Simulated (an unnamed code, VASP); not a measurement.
One calculation of KI, two programs

Contents of INCAR:

```
SYSTEM = KI
  ALGO = Normal
  EDIFF = 1E-6
  EDIFFG = -0.01
  ENCUT = 600
  GGA = PE
  IBRION = 2
  ISIF = 3
  ISMEAR = 0
  LASPH = .True.
  LCHARG = .False.
  LREAL = .False.
  LWAVE = .False.
  NELM = 60
  NSW = 100
  PREC = Accurate
  SIGMA = 0.02
```

The input KPOINTS:

```
k-points
0
Gamma
  6 6 4
  0 0 0
```

Contents of POSCAR:

```
KI
1.0
    4.9130351755      0.0000000000      0.0000000000
    0.0000000000      4.9130351755      0.0000000000
    0.0000000000      0.0000000000      5.5531068569
K I
1 1
Direct
    0.0000000000      0.0000000000      0.5000000000
    0.5000000000      0.5000000000      0.5000000000
```

Input for the unnamed code:

```yaml
crystal:
  lattice:
    - [4.9130351755, 0.0, 0.0]
    - [0.0, 4.9130351755, 0.0]
    - [0.0, 0.0, 5.5531068569]
  atoms:
    - { symbol: K, position: [0.0, 0.0, 0.5] }
    - { symbol: I, position: [0.5, 0.5, 0.5] }
basis:
  ecutwfc: 420
kpoints:
  mp_grid: { grid: [6, 6, 4] }
hamiltonian:
  xc: pbe
scf:
  occupations: { method: gaussian, width: 0.02 }
output:
  forces: true
  stress: true
  eigenvalues: true
relax:
  adjacent_minimum: "off"
  f_tol: 0.01
  max_steps: 80
  cell: { stress_tol: 0.05 }
```

Alike in both runs: task relaxation of cell and atoms; functional PBE; k mesh 6 × 6 × 4; occupations gaussian, width 0.02 eV; no spin polarisation.

|  | VASP | unnamed code |
| --- | --- | --- |
| version | VASP 6.6.1 | unnamed code |
| potentials or method | VASP PAW PBE potentials, release 64 (K_sv, I), cutoff 600 eV | scalar-relativistic, plane waves, PAW |
| valence electrons in the cell | 16 | 26 |

|  | VASP | unnamed code | unnamed code less VASP |
| --- | --- | --- | --- |
| gap on the k mesh at the Fermi level, each at its own relaxed structure (eV) | 3.63 | 3.65 | +0.016 |
| relaxed volume (Å³/atom) | 83.10 | 83.79 | +0.690 |
| relaxed length of the cell vector where the two differ most in proportion (Å) | 6.915 | 6.988 | +0.0735 |

VASP's potentials hold 16 valence electrons a cell and the unnamed code's 26, so a difference there can come from the potentials and not from the codes.

Neither program's run includes spin-orbit coupling. Noted on VASP's run: the volume moved by over 15 %.

Time and hardware:

|  | unnamed code | VASP |
| --- | --- | --- |
| wall time | 98 s | not given |
| run on | 1 thread | 1 core |
| processor | Intel Xeon Platinum 8259CL (Skylake/Cascade Lake) | Intel Xeon Platinum 8259CL (Skylake/Cascade Lake) |
| launch command | `dft run input.yaml --threads 1 --pin off --max-ram 2560MiB --backend cpu --events-out ev --progress --plain --runs-dir out` | `mpirun -np 1 vasp_std > vasp.out` |

Each run was timed once on a host shared with other jobs, which can slow it. The unnamed code's time covers its whole relaxation, of 13 steps. The unnamed code was a development build.
